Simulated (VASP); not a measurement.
NbP, 8 atoms in the cell. The structure is tetragonal, space group I4_1md (No. 109). Conventional cell: a = 3.353 Å, b = 3.353 Å, c = 11.223 Å, α = 90.00°, β = 90.00°, γ = 90.00°. Within 3.4 Å of Nb (site symmetry 2mm) lie 6 P at 2.52 to 2.54 Å and 8 Nb at 3.27 to 3.35 Å. P (site symmetry 2mm) has 6 Nb at 2.52 to 2.54 Å and 8 P at 3.27 to 3.35 Å within 3.4 Å.  This cell differs from its parent crystal: biaxial strain in the a-b plane: +1.0 %.

- Program: VASP 6.6.1
- Task: single point
- Functional: PBEsol
- Potentials or basis: VASP PAW PBE potentials, release 64 (Nb_sv, P)
- Cutoff: 520 eV
- k mesh: 10 × 10 × 4
- Occupations: gaussian, width 0.1 eV
- Spin: no spin polarisation
- Dipole correction: no
- Further INCAR settings: ALGO = Normal; EDIFF = 1e-06; NBANDS = 46

Potentials or basis: VASP PAW PBE potentials, release 64 (Nb_sv, P).

Launch:

```console
$ cat potpaw_PBE.64/Nb_sv/POTCAR potpaw_PBE.64/P/POTCAR > POTCAR
$ mpirun -np 1 vasp_std > vasp.out
```

Hardware: 1 thread of Intel(R) Xeon(R) 6975P-C (Granite Rapids), on a shared host.

**Question.** How long does it take, and how much memory?

**Answer.** Wall time 2.9 min on 1 thread of Intel(R) Xeon(R) 6975P-C (Granite Rapids) (shared host), peak memory 0.42 GiB. Counts: scf iterations 14, k points 63.
